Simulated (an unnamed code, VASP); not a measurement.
# One calculation of Tl, two programs

```
Tl
1.0
     5.54269    0.00000    0.00000
    -2.77135    4.80011    0.00000
     0.00000    0.00000    3.41202
Tl
3
Cartesian
  0.0000 0.0000 0.0000
  0.0000 3.2001 1.7060
  2.7713 1.6000 1.7060
```

Alike in both runs: functional r2SCAN; k mesh 7 × 7 × 10; occupations fermi-dirac, width 0.1 eV; no spin polarisation.

The unnamed code relaxed the structure, and its values are those at the end. VASP's run is a single point on that final structure, the one shown.

|  | VASP | unnamed code |
| --- | --- | --- |
| version | VASP 6.6.1 | unnamed code |
| potentials or method | VASP PAW PBE potentials, release 64 (Tl_d) | plane waves (500 eV) with PAW, scalar-relativistic |
| plane-wave cutoff (eV) | 520 | 500 |
| valence electrons in the cell | 39 | 39 |

```tsv
	VASP	unnamed code	unnamed code less VASP
pressure (GPa)	0.0	0.0	+0.02
```

VASP's potentials were made for PBE, not for r2SCAN.

Spin-orbit coupling is off throughout.

Run times:

- unnamed code: 54 s of wall time on 1 thread of an Intel Xeon Platinum 8259CL (Skylake/Cascade Lake), started by `dft run input.yaml --threads 1 --pin off --max-ram 3584MiB --backend cpu --events-out ev --progress --plain --runs-dir out`.

Each run was timed once on a host shared with other jobs, which can slow it. The unnamed code's time covers its whole relaxation, of 4 steps. The unnamed code was a development build. These times show the scale of the cost.
